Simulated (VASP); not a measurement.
# CdS (F-43m) in VASP: notebook

The runs below take CdS through elastic constants, with LDA.

All numbers are computed with VASP 6.6.1; they aren't measurements. Logs are shortened: lines on timing, memory, paths and dates and some standing lists are left out, and cuts for length are marked.

### 1 The cell of the first run

The structure is cubic, space group F-43m (No. 216). The conventional cell has a = 5.658 Å, b = 5.658 Å, c = 5.658 Å, α = 90.00°, β = 90.00°, γ = 90.00°. Within 3.2 Å of Cd (site symmetry -43m) lie 4 S at 2.45 Å. S (site symmetry -43m) has 4 Cd at 2.45 Å within 3.2 Å.

### 2 Elastic constants, LDA

Contents of INCAR:

```
  ALGO = Normal
  EDIFF = 1E-8
  ENCUT = 600
  IBRION = 6
  ISIF = 3
  ISMEAR = 0
  LASPH = T
  LCHARG = F
  LREAL = F
  LWAVE = F
  NELM = 100
  NFREE = 2
  NSW = 1
  POTIM = 0.015
  PREC = Accurate
  SIGMA = 0.01
```

Contents of KPOINTS:

```
k-points
0
Gamma
  8 8 8
```

Contents of POSCAR:

```
CdS
1.0
    0.0000000000      2.8290697192      2.8290697192
    2.8290697192      0.0000000000      2.8290697192
    2.8290697192      2.8290697192      0.0000000000
Cd S
1 1
Direct
    0.0000000000      0.0000000000      0.0000000000
    0.7500000000      0.7500000000      0.7500000000
```

Potentials or basis: VASP PAW LDA potentials, release 64 (Cd, S).

Started as:

```bash
cat potpaw_LDA.64/Cd/POTCAR potpaw_LDA.64/S/POTCAR > POTCAR
mpirun -np 1 vasp_std > vasp.out
```

OUTCAR:

```text
EDIFF = 1E-8
   ENCUT = 600
   IBRION = 6
   ISIF = 3
   ISMEAR = 0
   LASPH = T
   LREAL = F
   NELM = 100
   NFREE = 2
   NSW = 1
   POTIM = 0.015
   PREC = Accurate

 ion  position               nearest neighbor table
   1  0.000  0.000  0.000-   2 2.45   2 2.45   2 2.45   2 2.45
   2  0.750  0.750  0.750-   1 2.45   1 2.45   1 2.45   1 2.45

  LATTYP: Found a face centered cubic cell.
 ALAT       =     5.6581394384

  Lattice vectors:

 A1 = (   0.0000000000,   2.8290697192,   2.8290697192)
 A2 = (   2.8290697192,   0.0000000000,   2.8290697192)
 A3 = (   2.8290697192,   2.8290697192,   0.0000000000)

Analysis of symmetry for initial positions (statically):
=====================================================================
 Subroutine PRICEL returns:
 Original cell was already a primitive cell.

 Routine SETGRP: Setting up the symmetry group for a
 face centered cubic supercell.

 Subroutine GETGRP returns: Found 24 space group operations
 (whereof 24 operations were pure point group operations)
 out of a pool of 48 trial point group operations.

The static configuration has the point symmetry T_d .

Analysis of symmetry for dynamics (positions and initial velocities):
=====================================================================
 Subroutine PRICEL returns:
 Original cell was already a primitive cell.

 Routine SETGRP: Setting up the symmetry group for a
 face centered cubic supercell.

 Subroutine GETGRP returns: Found 24 space group operations
 (whereof 24 operations were pure point group operations)
 out of a pool of 48 trial point group operations.

The dynamic configuration has the point symmetry T_d .

 Subroutine INISYM returns: Found 24 space group operations
 (whereof 24 operations are pure point group operations),
 and found     1 'primitive' translations

----------------------------------------------------------------------------------------

                                     Primitive cell

  volume of cell :      45.2857

  direct lattice vectors                    reciprocal lattice vectors
     0.000000000  2.829069719  2.829069719    -0.176736542  0.176736542  0.176736542
     2.829069719  0.000000000  2.829069719     0.176736542 -0.176736542  0.176736542
     2.829069719  2.829069719  0.000000000     0.176736542  0.176736542 -0.176736542

  length of vectors
     4.000908766  4.000908766  4.000908766     0.306116671  0.306116671  0.306116671

  position of ions in fractional coordinates (direct lattice)
     0.000000000  0.000000000  0.000000000
     0.750000000  0.750000000  0.750000000

  ion indices of the primitive-cell ions
   primitive index   ion index
                 1           1
                 2           2

----------------------------------------------------------------------------------------

 KPOINTS: k-points

Automatic generation of k-mesh.
 Grid dimensions read from file:
 generate k-points for:    8    8    8

 Generating k-lattice:

  Cartesian coordinates                     Fractional coordinates (reciprocal lattice)
    -0.022092068  0.022092068  0.022092068     0.125000000  0.000000000  0.000000000
     0.022092068 -0.022092068  0.022092068     0.000000000  0.125000000  0.000000000
     0.022092068  0.022092068 -0.022092068     0.000000000  0.000000000  0.125000000

  Length of vectors
     0.038264584  0.038264584  0.038264584

  Shift w.r.t. Gamma in fractional coordinates (k-lattice)
     0.000000000  0.000000000  0.000000000

 Subroutine IBZKPT returns following result:
 ===========================================

 Found     29 irreducible k-points:

 Following reciprocal coordinates:
            Coordinates               Weight
  0.000000  0.000000  0.000000      1.000000
  0.125000  0.000000  0.000000      8.000000
  0.250000  0.000000  0.000000      8.000000
  0.375000  0.000000  0.000000      8.000000
  0.500000  0.000000  0.000000      4.000000
  0.125000  0.125000  0.000000      6.000000
[... 16 lines left out ...]
  0.500000  0.250000  0.125000     48.000000
 -0.375000  0.250000  0.125000     24.000000
 [... further k-points ...]
   k-points           NKPTS =     29   k-points in BZ     NKDIM =     29   number of bands    NBANDS=     13
[... 36 lines left out ...]
     AMIX     =   0.40;   BMIX     =  1.00
     AMIX_MAG =   1.60;   BMIX_MAG =  1.00
  volume/ion in A,a.u.               =      22.64       152.80
  Fermi-wavevector in a.u.,A,eV,Ry     =   1.203683  2.274630 19.712829  1.448852
  Thomas-Fermi vector in A             =   2.339429
   LORBIT       =      0    0 simple, 1 ext, 2 COOP (PROOUT), +10 PAW based schemes
   GGA     = CA    functional components
   LHFCALC =     F    Hartree Fock is set to
   AEXX    =    0.0000 exact exchange contribution
   IVDW    =     0    specifies the selected vdW correction
   LEPSILON=     F    determine dielectric tensor
   LRPA    =     F    only Hartree local field effects (RPA)
 finite differences with symmetry
 non-spin polarized calculation
 Gauss-broadening in eV      SIGMA  =   0.01
  energy-cutoff  :      600.00
  volume of cell :       45.29
 maximum number of plane-waves:      1540
   NGX = 15   NGY = 15   NGZ = 15

--------------------------------------- Ionic step        1  -------------------------------------------

 number of electron      18.0000002 magnetization

 Free energy of the ion-electron system (eV)
  ---------------------------------------------------
  ext. energy  EPLUGINS =         0.00000000
  ---------------------------------------------------
  free energy    TOTEN  =        -7.36862958 eV

  energy without entropy =       -7.36862958  energy(sigma->0) =       -7.36862958

------------------------ aborting loop because EDIFF is reached ----------------------------------------

  FORCE on cell =-STRESS in cart. coord.  units (eV):
  Direction    XX          YY          ZZ          XY          YZ          ZX
  --------------------------------------------------------------------------------------
  -------------------------------------------------------------------------------------
  Total        1.3039402      1.3039402      1.3039402     -0.0000000     -0.0000000      0.0000000
  in kB       46.1325335     46.1325335     46.1325335     -0.0000000     -0.0000000      0.0000000
  external PRESSURE =      46.1325335 kB  Pullay stress =       0.0000000 kB
[... 89 lines left out ...]
  FREE ENERGIE OF THE ION-ELECTRON SYSTEM (eV)
  ---------------------------------------------------
  free  energy   TOTEN  =        -7.3458984354 eV

  energy  without entropy=       -7.3458984354  energy(sigma->0) =       -7.34589844

 E-fermi :   1.9023     XC(G=0):  -9.9377

 val. band max:        1.8484750775   @ k =   0.0000   0.0000   0.0000
 cond. band min:       2.8866662588   @ k =   0.0000   0.0000   0.0000
 fundamental gap:      1.0381911813
 Fermi energy:         1.9023451326

 k-point     1 :       0.0000    0.0000    0.0000
  band No.  band energies     occupation
      1     -11.0310      2.00000
      2      -6.2800      2.00000
      3      -6.2700      2.00000
      4      -6.2700      2.00000
      5      -5.6824      2.00000
      6      -5.6726      2.00000
      7       1.7983      2.00000
      8       1.8485      2.00000
      9       1.8485      2.00000
     10       2.8867      0.00000
     11       8.1591      0.00000
     12       8.1661      0.00000
     13       8.1661      0.00000
[... 356 lines left out ...]
      2      -6.0811      2.00000
      3      -6.0251      2.00000
      4      -5.7169      2.00000
      5      -5.6457      2.00000
      6      -5.0775      2.00000
      7      -2.8390      2.00000
      8      -0.4295      2.00000
      9       0.4013      2.00000
     10       6.2496      0.00000
     11       7.4116      0.00000
     12       9.0467      0.00000
     13      10.1439      0.00000

 [... further k-points ...]

[... ionic steps 4 to 14 ...]

--------------------------------------- Ionic step       15  -------------------------------------------

 number of electron      18.0000001 magnetization

------------------------ aborting loop because EDIFF is reached ----------------------------------------
[... 67 lines left out ...]
--------------------------------------- Ionic step       17  -------------------------------------------

 number of electron      18.0000002 magnetization

 Free energy of the ion-electron system (eV)
  ---------------------------------------------------
  ext. energy  EPLUGINS =         0.00000000
  ---------------------------------------------------
  free energy    TOTEN  =        -7.36786407 eV

  energy without entropy =       -7.36786407  energy(sigma->0) =       -7.36786407

 E-fermi :   2.0436     XC(G=0): -10.0071

 val. band max:        1.9806202406   @ k =   0.0000   0.0000   0.0000
 cond. band min:       3.0646362534   @ k =   0.0000   0.0000   0.0000
 fundamental gap:      1.0840160128
 Fermi energy:         2.0436463531

 k-point     1 :       0.0000    0.0000    0.0000
  band No.  band energies     occupation
      1     -10.9924      2.00000
      2      -6.2151      2.00000
      3      -6.2010      2.00000
      4      -6.1869      2.00000
      5      -5.5813      2.00000
      6      -5.5811      2.00000
      7       1.9759      2.00000
      8       1.9789      2.00000
      9       1.9806      2.00000
     10       3.0646      0.00000
     11       8.2950      0.00000
     12       8.2987      0.00000
     13       8.3035      0.00000
[... 397 lines left out ...]
  FREE ENERGIE OF THE ION-ELECTRON SYSTEM (eV)
  ---------------------------------------------------
  free  energy   TOTEN  =        -7.3678640684 eV

  energy  without entropy=       -7.3678640684  energy(sigma->0) =       -7.36786407

 INTERNAL STRAIN TENSORS FROM STRAINED CELLS
 ============================================

 INTERNAL STRAIN TENSOR FOR ION    1 for displacements in x,y,z  (eV/Angst):
          X           Y           Z          XY          YZ          ZX
  --------------------------------------------------------------------------------
  x     0.00000    -0.00000     0.00000     0.00000    -9.93353     0.00000
  y     0.00000     0.00000     0.00000     0.00000    -0.00000    -9.93374
  z     0.00000    -0.00000    -0.00000    -9.93578     0.00000    -0.00000

 INTERNAL STRAIN TENSORS FROM DISPLACED ATOMS
 ============================================

 INTERNAL STRAIN TENSOR FOR ION    1 for displacements in x,y,z  (eV/Angst):
          X           Y           Z          XY          YZ          ZX
  --------------------------------------------------------------------------------
  x     0.00000    -0.00000    -0.00000     0.00000    -9.92599     0.00000
  y    -0.00000     0.00000    -0.00000     0.00000     0.00000    -9.92599
  z    -0.00000    -0.00000     0.00000    -9.92599     0.00000     0.00000

 INTERNAL STRAIN TENSOR FOR ION    2 for displacements in x,y,z  (eV/Angst):
          X           Y           Z          XY          YZ          ZX
  --------------------------------------------------------------------------------
  x     0.00000     0.00000     0.00000     0.00000     9.91717     0.00000
  y     0.00000     0.00000     0.00000     0.00000     0.00000     9.91717
  z     0.00000     0.00000     0.00000     9.91717     0.00000     0.00000

 Eigenvectors and eigenvalues of the dynamical matrix
 ----------------------------------------------------

   1 f  =    8.162715 THz    51.287851 2PiTHz  272.278865 cm-1    33.758262 meV
             X         Y         Z           dx          dy          dz
      0.000000  0.000000  0.000000     0.000000   -0.301205    0.362363
      4.243605  4.243605  4.243605    -0.000000    0.563814   -0.678293
[... 21 lines left out ...]
   6 f/i=    0.000849 THz     0.005335 2PiTHz    0.028322 cm-1     0.003512 meV
             X         Y         Z           dx          dy          dz
      0.000000  0.000000  0.000000     0.210110    0.836269   -0.185678
      4.243605  4.243605  4.243605     0.112247    0.446758   -0.099195

--------------------------------------------------------------------------------------------------------

 ELASTIC MODULI CONTR FROM IONIC RELAXATION (kBar)
 Direction    XX          YY          ZZ          XY          YZ          ZX
 --------------------------------------------------------------------------------
 XX          -0.0000     -0.0000     -0.0000     -0.0000      0.0000     -0.0000
 YY          -0.0000     -0.0000     -0.0000     -0.0000     -0.0000      0.0000
 ZZ          -0.0000     -0.0000     -0.0000     -0.0000     -0.0000     -0.0000
 XY          -0.0000     -0.0000     -0.0000   -511.9507      0.0000     -0.0000
 YZ           0.0000     -0.0000     -0.0000      0.0000   -511.9507     -0.0000
 ZX          -0.0000      0.0000     -0.0000     -0.0000     -0.0000   -511.9507
 --------------------------------------------------------------------------------

 TOTAL ELASTIC MODULI (kBar)
 Direction    XX          YY          ZZ          XY          YZ          ZX
 --------------------------------------------------------------------------------
 XX         939.1053    789.9894    789.9894     -0.0000     -0.0000     -0.0000
 YY         789.9894    939.1053    789.9894      0.0000     -0.0000     -0.0000
 ZZ         789.9894    789.9894    939.1053     -0.0000      0.0000      0.0000
 XY          -0.0000      0.0000     -0.0000    233.9094      0.0000     -0.0000
 YZ          -0.0000     -0.0000      0.0000      0.0000    233.9094     -0.0000
 ZX          -0.0000     -0.0000      0.0000     -0.0000     -0.0000    233.9094
 --------------------------------------------------------------------------------
```

It took 8.2 min on 1 thread of AMD EPYC 9755, shared host; peak memory 0.28 GiB.

What came out:

- Elastic constants C11, C12, C44: 99, 84, 23 GPa
- Voigt bulk modulus: 89 GPa
- Highest phonon frequency at Γ, LO-TO splitting left out: 272 cm⁻¹

Phonon frequencies in cm⁻¹ (negative: imaginary):
| q point | frequencies |
| --- | --- |
| (0.000, 0.000, 0.000) | 0 0 0 272 272 272 |

Elastic tensor in Voigt notation (GPa, in the Cartesian axes of the cell as first typed):
```
99 84 84  0  0  0
84 99 84  0  0  0
84 84 99  0  0  0
 0  0  0 23  0  0
 0  0  0  0 23  0
 0  0  0  0  0 23
```

Clamped-ion elastic tensor (GPa):
```
99 84 84  0  0  0
84 99 84  0  0  0
84 84 99  0  0  0
 0  0  0 75  0  0
 0  0  0  0 75  0
 0  0  0  0  0 75
```

On the elastic constants: the cell is under a pressure of 4.6 GPa, the mean of the first three numbers on the first "in kB" line of OUTCAR. By the convention of its IBRION = 6 tables, VASP leaves the pressure out of the nine constants of the upper-left block (C11, C12, …, C33). The slopes of stress against strain, which give the moduli and decide stability, include it. So 4.6 GPa was added to those nine, and the others, such as C44, are unchanged. That makes C11 99 GPa in place of 94, and the Voigt bulk modulus 89 GPa in place of 84. The table in the OUTCAR excerpt is as VASP printed it.

Caveat: the cell is under stress, which shifts elastic constants.

### 3 Elastic constants, LDA

This run uses another cell than the first one, of 23.18 Å³/atom.

Contents of INCAR:

```
SYSTEM = CdS
PREC     = Accurate       ! precision mode
ENCUT    = 600            ! plane-wave cutoff, eV
EDIFF    = 1E-8           ! SCF threshold, eV
ISMEAR   = 0              ! smearing method
SIGMA    = 0.01           ! smearing width, eV
LREAL    = .FALSE.        ! projectors in reciprocal space
LASPH    = .TRUE.         ! aspherical terms in the spheres
NELM     = 80             ! most SCF steps
ALGO     = Normal         ! electronic algorithm
ISIF     = 3              ! what is computed and relaxed
LWAVE    = .FALSE.        ! write WAVECAR
LCHARG   = .FALSE.        ! write CHGCAR
GGA      = CA             ! functional
NBANDS   = 16             ! bands
IBRION   = 6              ! ionic algorithm
NFREE    = 2            
POTIM    = 0.015          ! step
NSW      = 1              ! ionic steps
```

Contents of KPOINTS:

```
regular mesh
0
G
  8 8 8
  0 0 0
```

Contents of POSCAR:

```
CdS
1.0
    0.0000000000      2.8513924416      2.8513924416
    2.8513924416      0.0000000000      2.8513924416
    2.8513924416      2.8513924416      0.0000000000
Cd S
1 1
Direct
    0.0000000000      0.0000000000      0.0000000000
    0.7500000000      0.7500000000      0.7500000000
```

Potentials or basis: VASP PAW LDA potentials, release 64 (Cd, S).

Started as:

```bash
cat potpaw_LDA.64/Cd/POTCAR potpaw_LDA.64/S/POTCAR > POTCAR
mpirun -np 1 vasp_std > vasp.out
```

Run time: 11 min. Hardware: 1 thread of AMD EPYC 9755, shared host; peak memory 0.3 GiB.

It converged, with:

```
Elastic constants C11, C12, C44                         : 91, 74, 25 GPa
Voigt bulk modulus                                      : 80 GPa
Highest phonon frequency at Γ, LO-TO splitting left out : 261 cm⁻¹
```

Phonon frequencies in cm⁻¹ (negative: imaginary):
```tsv
q point	frequencies
(0.000, 0.000, 0.000)	0 0 0 261 261 261
```

Elastic tensor in Voigt notation (GPa, in the Cartesian axes of the cell as first typed):
```
91 74 74  0  0  0
74 91 74  0  0  0
74 74 91  0  0  0
 0  0  0 25  0  0
 0  0  0  0 25  0
 0  0  0  0  0 25
```

Clamped-ion elastic tensor (GPa):
```
91 74 74  0  0  0
74 91 74  0  0  0
74 74 91  0  0  0
 0  0  0 68  0  0
 0  0  0  0 68  0
 0  0  0  0  0 68
```

On the elastic constants: here the cell is under a pressure of 2.6 GPa, so 2.6 GPa was added to the nine constants of the upper-left block (C11, C12, …, C33). That makes C11 91 GPa in place of 89, and the Voigt bulk modulus 80 GPa in place of 77.

Caveat: the cell is under stress, which shifts elastic constants.

### 4 Elastic constants, LDA

This run uses another cell than the first one, of 23.51 Å³/atom.

Contents of INCAR:

```
PREC = Accurate
ENCUT = 600
EDIFF = 1E-8
ISMEAR = 0
SIGMA = 0.01
LREAL = F
LASPH = T
NELM = 60
ALGO = Normal
ISIF = 3
LWAVE = F
LCHARG = T
GGA = CA
NBANDS = 16
IBRION = 6
NFREE = 2
POTIM = 0.015
NSW = 1
```

Contents of KPOINTS:

```
Automatic mesh
0
Gamma
  8 8 8
```

Contents of POSCAR:

```
CdS
1.0
    0.0000000000      2.8648443259      2.8648443259
    2.8648443259      0.0000000000      2.8648443259
    2.8648443259      2.8648443259      0.0000000000
Cd S
1 1
Direct
    0.0000000000      0.0000000000      0.0000000000
    0.7500000000      0.7500000000      0.7500000000
```

Started as:

```bash
cat potpaw_LDA.64/Cd/POTCAR potpaw_LDA.64/S/POTCAR > POTCAR
mpirun -np 1 vasp_std > vasp.out
```

It took 11 min on 1 thread of AMD EPYC 9755, shared host; peak memory 0.3 GiB.

It converged, with:

| Property | Result |
| --- | --- |
| Elastic constants C11, C12, C44 | 87, 69, 26 GPa |
| Voigt bulk modulus | 75 GPa |
| Highest phonon frequency at Γ, LO-TO splitting left out | 255 cm⁻¹ |

Phonon frequencies in cm⁻¹ (negative: imaginary):
| q point | frequencies |
| --- | --- |
| (0.000, 0.000, 0.000) | 0 0 0 255 255 255 |

Elastic tensor in Voigt notation (GPa, in the Cartesian axes of the cell as first typed):
```
87 69 69  0  0  0
69 87 69  0  0  0
69 69 87  0  0  0
 0  0  0 26  0  0
 0  0  0  0 26  0
 0  0  0  0  0 26
```

Clamped-ion elastic tensor (GPa):
```
87 69 69  0  0  0
69 87 69  0  0  0
69 69 87  0  0  0
 0  0  0 65  0  0
 0  0  0  0 65  0
 0  0  0  0  0 65
```

On the elastic constants: here the cell is under a pressure of 1.5 GPa, so 1.5 GPa was added to the nine constants of the upper-left block (C11, C12, …, C33). That makes C11 87 GPa in place of 86, and the Voigt bulk modulus 75 GPa in place of 73.

Caveat: the cell is under stress, which shifts elastic constants.
